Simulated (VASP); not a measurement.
# AlB5P6 (P3m1) in VASP: a series of runs

Aim: see how the results for AlB5P6 move with the level of theory and the settings. Levels: PBE, PBE+D4. Tasks: single point, relaxation of cell and atoms.

All numbers are computed with VASP 6.6.1; they aren't measurements. Logs are shortened: lines on timing, memory, paths and dates and some standing lists are left out, and cuts for length are marked.

**1. The cell of the first run**

Symmetry: P3m1, No. 156, trigonal system. The conventional cell has a = 3.296 Å, b = 3.296 Å, c = 16.623 Å, α = 90.00°, β = 90.00°, γ = 120.00°. Within 3.0 Å of Al (site symmetry 3m) lie 4 P at 2.24 to 2.39 Å. Within 2.6 Å of B (site symmetry 3m) lie 4 P at 1.97 to 2.01 Å. B (site symmetry 3m) has 4 P at 1.97 to 2.01 Å within 2.6 Å. B (site symmetry 3m) has 4 P at 1.97 to 2.01 Å within 2.6 Å. B (site symmetry 3m) has 4 P at 1.97 to 2.01 Å within 2.6 Å. B (site symmetry 3m) has 4 P at 1.97 to 2.01 Å within 2.6 Å. P (site symmetry 3m) has 4 B at 1.97 to 2.01 Å within 2.6 Å. Within 2.6 Å of P (site symmetry 3m) lie 4 B at 1.97 to 2.01 Å.

**2. Single point, PBE**

File INCAR:

```
  PREC = Accurate
  ENCUT = 500
  EDIFF = 1E-6
  ISMEAR = 0
  SIGMA = 0.1
  LREAL = F
  LASPH = T
  NELM = 120
  ALGO = Normal
  ISIF = 2
  LWAVE = F
  LCHARG = F
  GGA = PE
  NBANDS = 36
  GGA_COMPAT = F
```

File KPOINTS:

```
regular mesh
0
Gamma
  6 6 1
```

File POSCAR:

```
AlB5P6
1.0
    3.2957412160      0.0000000028      0.0000000000
   -1.6478706104      2.8541956160      0.0000000000
    0.0000000000      0.0000000000     16.6233590567
Al B P
1 5 6
Direct
    0.0000000000      0.0000000000      0.4962310906
    0.0000000000      0.0000000000     -0.0006338529
    0.3333333333      0.6666666667      0.8421269367
    0.6666666667      0.3333333333      0.6854589599
    0.3333333333      0.6666666667      0.3137827392
    0.6666666667      0.3333333333      0.1564795498
    0.0000000000      0.0000000000      0.8807716423
    0.3333333333      0.6666666667      0.7234956952
    0.6666666667      0.3333333333      0.5668066241
    0.0000000000      0.0000000000      0.3525653015
    0.3333333333      0.6666666667      0.1949805459
    0.6666666667      0.3333333333      0.0379347676
```

Potentials or basis: VASP PAW PBE potentials, release 64 (Al, B, P).

Command:

```console
cat potpaw_PBE.64/Al/POTCAR potpaw_PBE.64/B/POTCAR potpaw_PBE.64/P/POTCAR > POTCAR
mpirun -np 1 vasp_std > vasp.out
```

OUTCAR:

```text
PREC = Accurate
   ENCUT = 500
   EDIFF = 1E-6
   ISMEAR = 0
   LREAL = F
   LASPH = T
   NELM = 120
   ISIF = 2
   GGA = PE

 ion  position               nearest neighbor table
   1  0.000  0.000  0.496-   9 2.24   9 2.24   9 2.24  10 2.39
   2  0.000  0.000  0.999-   7 1.97  12 2.01  12 2.01  12 2.01
   3  0.333  0.667  0.842-   8 1.97   7 2.01   7 2.01   7 2.01
   4  0.667  0.333  0.685-   9 1.97   8 2.01   8 2.01   8 2.01
   5  0.333  0.667  0.314-  11 1.97  10 2.01  10 2.01  10 2.01
   6  0.667  0.333  0.156-  12 1.97  11 2.01  11 2.01  11 2.01
   7  0.000  0.000  0.881-   2 1.97   3 2.01   3 2.01   3 2.01
   8  0.333  0.667  0.723-   3 1.97   4 2.01   4 2.01   4 2.01
   9  0.667  0.333  0.567-   4 1.97   1 2.24   1 2.24   1 2.24
  10  0.000  0.000  0.353-   5 2.01   5 2.01   5 2.01   1 2.39
  11  0.333  0.667  0.195-   5 1.97   6 2.01   6 2.01   6 2.01
  12  0.667  0.333  0.038-   6 1.97   2 2.01   2 2.01   2 2.01

  LATTYP: Found a hexagonal cell.
 ALAT       =     3.2957412160
 C/A-ratio  =     5.0438908783

  Lattice vectors:

 A1 = (   3.2957412160,   0.0000000028,   0.0000000000)
 A2 = (  -1.6478706104,   2.8541956160,   0.0000000000)
 A3 = (   0.0000000000,   0.0000000000,  16.6233590567)

Analysis of symmetry for initial positions (statically):
=====================================================================
 Subroutine PRICEL returns:
 Original cell was already a primitive cell.

 Routine SETGRP: Setting up the symmetry group for a
 hexagonal supercell.

 Subroutine GETGRP returns: Found  6 space group operations
 (whereof  6 operations were pure point group operations)
 out of a pool of 24 trial point group operations.

The static configuration has the point symmetry C_3v.

Analysis of symmetry for dynamics (positions and initial velocities):
=====================================================================
 Subroutine PRICEL returns:
 Original cell was already a primitive cell.

 Routine SETGRP: Setting up the symmetry group for a
 hexagonal supercell.

 Subroutine GETGRP returns: Found  6 space group operations
 (whereof  6 operations were pure point group operations)
 out of a pool of 24 trial point group operations.

The dynamic configuration has the point symmetry C_3v.

 Subroutine INISYM returns: Found  6 space group operations
 (whereof  6 operations are pure point group operations),
 and found     1 'primitive' translations

----------------------------------------------------------------------------------------

                                     Primitive cell

  volume of cell :     156.3708

  direct lattice vectors                    reciprocal lattice vectors
     3.295741216  0.000000003  0.000000000     0.303421881  0.175180705  0.000000000
    -1.647870610  2.854195616  0.000000000    -0.000000000  0.350361410  0.000000000
     0.000000000  0.000000000 16.623359057     0.000000000  0.000000000  0.060156314

  length of vectors
     3.295741216  3.295741216 16.623359057     0.350361410  0.350361410  0.060156314

  position of ions in fractional coordinates (direct lattice)
     0.000000000  0.000000000  0.496231091
     0.000000000  0.000000000  0.999366147
     0.333333333  0.666666667  0.842126937
     0.666666667  0.333333333  0.685458960
     0.333333333  0.666666667  0.313782739
     0.666666667  0.333333333  0.156479550
     0.000000000  0.000000000  0.880771642
     0.333333333  0.666666667  0.723495695
     0.666666667  0.333333333  0.566806624
     0.000000000  0.000000000  0.352565302
     0.333333333  0.666666667  0.194980546
     0.666666667  0.333333333  0.037934768

  ion indices of the primitive-cell ions
   primitive index   ion index
                 1           1
                 2           2
                 3           3
                 4           4
                 5           5
                 6           6
                 7           7
                 8           8
                 9           9
                10          10
                11          11
                12          12

----------------------------------------------------------------------------------------

 KPOINTS: regular mesh

Automatic generation of k-mesh.
 Grid dimensions read from file:
 generate k-points for:    6    6    1

 Generating k-lattice:

  Cartesian coordinates                     Fractional coordinates (reciprocal lattice)
     0.050570314  0.029196784  0.000000000     0.166666667  0.000000000  0.000000000
    -0.000000000  0.058393568  0.000000000     0.000000000  0.166666667  0.000000000
     0.000000000  0.000000000  0.060156314     0.000000000  0.000000000  1.000000000

  Length of vectors
     0.058393568  0.058393568  0.060156314

  Shift w.r.t. Gamma in fractional coordinates (k-lattice)
     0.000000000  0.000000000  0.000000000

 Subroutine IBZKPT returns following result:
 ===========================================

 Found      7 irreducible k-points:

 Following reciprocal coordinates:
            Coordinates               Weight
  0.000000  0.000000  0.000000      1.000000
  0.166667 -0.000000  0.000000      6.000000
  0.333333 -0.000000  0.000000      6.000000
  0.500000 -0.000000  0.000000      3.000000
  0.166667  0.166667  0.000000      6.000000
  0.333333  0.166667  0.000000     12.000000
  0.333333  0.333333  0.000000      2.000000
   k-points           NKPTS =      7   k-points in BZ     NKDIM =      7   number of bands    NBANDS=     36
   number of dos      NEDOS =    301   number of ions     NIONS =     12
   total plane-waves  NPLWV =  72576
   dimension x,y,z NGX =    24 NGY =   24 NGZ =  126
   dimension x,y,z NGXF=    48 NGYF=   48 NGZF=  252
   ions per type =               1   5   6
   NGX,Y,Z   is equivalent  to a cutoff of  12.11, 12.11, 12.60 a.u.
   NGXF,Y,Z  is equivalent  to a cutoff of  24.21, 24.21, 25.20 a.u.
 SYSTEM =  unknown system
   PREC   = accura    normal or accurate (medium, high low for compatibility)
   ISTART =      0    job   : 0-new  1-cont  2-samecut
   ICHARG =      2    charge: 1-file 2-atom 10-const
   ISPIN  =      1    spin polarized calculation?
   LNONCOLLINEAR =      F non collinear calculations
   LSORBIT =      F    spin-orbit coupling
   LASPH  =      T    aspherical Exc in radial PAW
   ENCUT  =  500.0 eV  36.75 Ry    6.06 a.u.   6.01  6.01 30.31*2*pi/ulx,y,z
   NELM   =    120;   NELMIN=  2; NELMDL= -5     # of ELM steps
   EDIFF  = 0.1E-05   stopping-criterion for ELM
   LREAL  =      F    real-space projection
   EDIFFG = 0.1E-04   stopping-criterion for IOM
   NSW    =      0    number of steps for IOM
   IBRION =     -1    ionic relax: 0-MD 1-quasi-New 2-CG
   NFREE  =      0    steps in history (QN), initial steepest desc. (CG)
   ISIF   =      2    stress and relaxation
   ISYM   =      2    0-nonsym 1-usesym 2-fastsym
   POTIM  = 0.5000    time-step for ionic-motion
   TEBEG  =    0.0;   TEEND  =   0.0 temperature during run
   PSTRESS=    0.0 pullay stress
   NELECT =      48.0000    total number of electrons
   NUPDOWN=      -1.0000    fix difference up-down
   EMIN   =  10.00;   EMAX   =-10.00  energy-range for DOS
   EFERMI =   0.00;   METHOD = LEGACY
   ISMEAR =     0;   SIGMA  =   0.10  broadening in eV -4-tet -1-fermi 0-gaus
   EFERMI_NEDOS =   21; number of points for ismear=-14 and -15
   IALGO  =     38    algorithm
   IMIX   =      4    mixing-type and parameters
     AMIX     =   0.40;   BMIX     =  1.00
     AMIX_MAG =   1.60;   BMIX_MAG =  1.00
  volume/ion in A,a.u.               =      13.03        87.94
  Fermi-wavevector in a.u.,A,eV,Ry     =   1.104341  2.086903 16.593257  1.219570
  Thomas-Fermi vector in A             =   2.240813
   LORBIT       =      0    0 simple, 1 ext, 2 COOP (PROOUT), +10 PAW based schemes
   GGA     = PE    functional components
   LHFCALC =     F    Hartree Fock is set to
   AEXX    =    0.0000 exact exchange contribution
   IVDW    =     0    specifies the selected vdW correction
   LEPSILON=     F    determine dielectric tensor
   LRPA    =     F    only Hartree local field effects (RPA)
 non-spin polarized calculation
 Gauss-broadening in eV      SIGMA  =   0.10
  energy-cutoff  :      500.00
  volume of cell :      156.37
 maximum number of plane-waves:      4020
   NGX = 13   NGY = 13   NGZ = 61

 number of electron      47.9999996 magnetization

 Free energy of the ion-electron system (eV)
  ---------------------------------------------------
  ext. energy  EPLUGINS =         0.00000000
  ---------------------------------------------------
  free energy    TOTEN  =       -73.16759415 eV

  energy without entropy =      -73.16298507  energy(sigma->0) =      -73.16528961

 E-fermi :   7.9166     XC(G=0): -10.5637

 val. band max:        7.8838906782   @ k =   0.5000  -0.0000   0.0000
 cond. band min:       8.2786322342   @ k =   0.3333  -0.0000   0.0000
 fundamental gap:      0.3947415560
 Fermi energy:         7.9165885148

 k-point     1 :       0.0000    0.0000    0.0000
  band No.  band energies     occupation
      1      -8.0490      2.00000
      2      -7.6727      2.00000
      3      -7.1686      2.00000
      4      -6.2562      2.00000
      5      -5.6867      2.00000
      6      -4.7456      2.00000
[... 28 lines left out ...]
     35      11.1948      0.00000
     36      11.1982      0.00000

 k-point     2 :       0.1667   -0.0000    0.0000
  band No.  band energies     occupation
      1      -7.6353      2.00000
      2      -7.2631      2.00000
      3      -6.7613      2.00000
      4      -5.8636      2.00000
      5      -5.2938      2.00000
      6      -4.3744      2.00000
[... 28 lines left out ...]
     35      12.2735      0.00000
     36      12.5911      0.00000
[... 154 lines left out ...]
     35      12.1405      0.00000
     36      12.7156      0.00000

 k-point     7 :       0.3333    0.3333    0.0000
  band No.  band energies     occupation
      1      -4.1298      2.00000
      2      -4.0626      2.00000
      3      -4.0258      2.00000
      4      -4.0135      2.00000
      5      -3.7003      2.00000
      6      -3.2417      2.00000
[... 28 lines left out ...]
     35      14.5974      0.00000
     36      14.6874      0.00000

------------------------ aborting loop because EDIFF is reached ----------------------------------------

  FORCE on cell =-STRESS in cart. coord.  units (eV):
  Direction    XX          YY          ZZ          XY          YZ          ZX
  --------------------------------------------------------------------------------------
  -------------------------------------------------------------------------------------
  Total       -0.2213487     -0.2213487     -0.2336358     -0.0000000     -0.0000000     -0.0000000
  in kB       -2.2679421     -2.2679421     -2.3938353     -0.0000000     -0.0000000     -0.0000000
  external PRESSURE =      -2.3099065 kB  Pullay stress =       0.0000000 kB

 VOLUME and BASIS-vectors are now :
 -----------------------------------------------------------------------------
  energy-cutoff  :      500.00
  volume of cell :      156.37
      direct lattice vectors                 reciprocal lattice vectors
     3.295741216  0.000000003  0.000000000     0.303421881  0.175180705  0.000000000
    -1.647870610  2.854195616  0.000000000    -0.000000000  0.350361410  0.000000000
     0.000000000  0.000000000 16.623359057     0.000000000  0.000000000  0.060156314

 POSITION                                       TOTAL-FORCE (eV/Angst)
 -----------------------------------------------------------------------------------
      0.00000      0.00000      8.24903        -0.000000     -0.000000      0.008546
      0.00000      0.00000     16.61282         0.000000      0.000000     -0.001258
     -0.00000      1.90280     13.99898        -0.000000     -0.000000     -0.001152
      1.64787      0.95140     11.39463         0.000000      0.000000     -0.008891
     -0.00000      1.90280      5.21612        -0.000000     -0.000000     -0.003192
      1.64787      0.95140      2.60122        -0.000000      0.000000     -0.001610
      0.00000      0.00000     14.64138        -0.000000      0.000000      0.001701
     -0.00000      1.90280     12.02693        -0.000000     -0.000000      0.001908
      1.64787      0.95140      9.42223         0.000000      0.000000     -0.007181
      0.00000      0.00000      5.86082        -0.000000     -0.000000      0.005533
     -0.00000      1.90280      3.24123         0.000000     -0.000000      0.003685
      1.64787      0.95140      0.63060        -0.000000      0.000000      0.001911
 -----------------------------------------------------------------------------------
    total drift:                                0.000000      0.000000     -0.000049

  FREE ENERGIE OF THE ION-ELECTRON SYSTEM (eV)
  ---------------------------------------------------
  free  energy   TOTEN  =       -73.1675941474 eV

  energy  without entropy=      -73.1629850730  energy(sigma->0) =      -73.16528961
```

Run time: 84 s. Hardware: 1 thread of Intel Xeon 8259CL, shared host; peak memory 0.26 GiB.

What came out:

* Free energy: -73.1676 eV
* Pressure: -0.2 GPa
* Largest force: 0.009 eV/Å
* Band gap on the k mesh: zero (bands 24 and 25 overlap by 0.43 eV)

Forces in eV/Å, atoms in the order of the input:
```
Al   0.000  0.000  0.009
B    0.000  0.000 -0.001
B    0.000  0.000 -0.001
B    0.000  0.000 -0.009
B    0.000  0.000 -0.003
B    0.000  0.000 -0.002
P    0.000  0.000  0.002
P    0.000  0.000  0.002
P    0.000  0.000 -0.007
P    0.000  0.000  0.006
P    0.000  0.000  0.004
P    0.000  0.000  0.002
```

Caveat: the k points lie up to 0.38 Å⁻¹ apart; semilocal functionals underestimate gaps, and a narrow one can read as zero.

**3. Single point, PBE**

This run uses another cell than the first one, of 14.53 Å³/atom.

File INCAR:

```
SYSTEM = AlB5P6
PREC = Accurate
ENCUT = 500
EDIFF = 1E-6
ISMEAR = 0
SIGMA = 0.1
LREAL = .False.
LASPH = .True.
NELM = 120
ALGO = Normal
ISIF = 2
LWAVE = .False.
LCHARG = .False.
GGA = PE
NBANDS = 36
GGA_COMPAT = .False.
```

File KPOINTS:

```
regular mesh
0
Gamma
  6 6 1
  0 0 0
```

File POSCAR:

```
AlB5P6
1.0
    3.4512634900      0.0000000000      0.0000000000
   -1.7256317500      2.9888818600      0.0000000000
    0.0000000000      0.0000000000     16.9076690600
Al B P
1 5 6
Direct
    0.0000000000      0.0000000000      0.5000000000
    0.0000000000      0.0000000000      0.0000000000
    0.3333333300      0.6666666700      0.8333333300
    0.6666666700      0.3333333300      0.6666666700
    0.3333333300      0.6666666700      0.3333333300
    0.6666666700      0.3333333300      0.1666666700
    0.0000000000      0.0000000000      0.8750000000
    0.3333333300      0.6666666700      0.7083333300
    0.6666666700      0.3333333300      0.5416666700
    0.0000000000      0.0000000000      0.3750000000
    0.3333333300      0.6666666700      0.2083333300
    0.6666666700      0.3333333300      0.0416666700
```

Potentials or basis: VASP PAW PBE potentials, release 64 (Al, B, P).

Command:

```console
cat potpaw_PBE.64/Al/POTCAR potpaw_PBE.64/B/POTCAR potpaw_PBE.64/P/POTCAR > POTCAR
mpirun -np 1 vasp_std > vasp.out
```

Wall time 2.3 min (1 thread of Intel Xeon 8259CL, shared host); peak memory 0.31 GiB.

Results (log left out):

```yaml
Free_energy: -70.6553 eV
Pressure: -8.2 GPa
Largest_force: 4.889 eV/Å
Band_gap_on_the_k_mesh: 1.48 eV (least direct gap 2.58 eV)
```

Forces on the atoms (eV/Å):
```
Al   0.000  0.000  0.429
B    0.000  0.000  0.004
B    0.000  0.000  0.000
B    0.000  0.000  0.332
B    0.000  0.000 -0.444
B    0.000  0.000  0.018
P    0.000  0.000  0.000
P    0.000  0.000  0.092
P    0.000  0.000  4.484
P    0.000  0.000 -4.889
P    0.000  0.000 -0.020
P    0.000  0.000 -0.007
```

Levels at points of the mesh, in eV from the valence-band top:
| k point | band 21 | band 22 | band 23 | band 24 | band 25 | band 26 | band 27 | band 28 |
| --- | --- | --- | --- | --- | --- | --- | --- | --- |
| (0.00, 0.00, 0.00) | -0.41 | -0.01 | 0.00 | 0.00 | 2.58 | 2.67 | 2.84 | 3.05 |
| (0.50, 0.00, 0.00) | -2.19 | -1.95 | -1.46 | -1.39 | 1.48 | 1.54 | 2.00 | 2.06 |

Caveat: the cell stands under tension; forces of over 1 eV/Å act on the atoms, so gaps and moduli don't describe the material at rest. A k mesh can miss the band edges.

[end of part 1 of 2]

The gap in the log of VASP goes by the Fermi energy; the results here count the filled bands.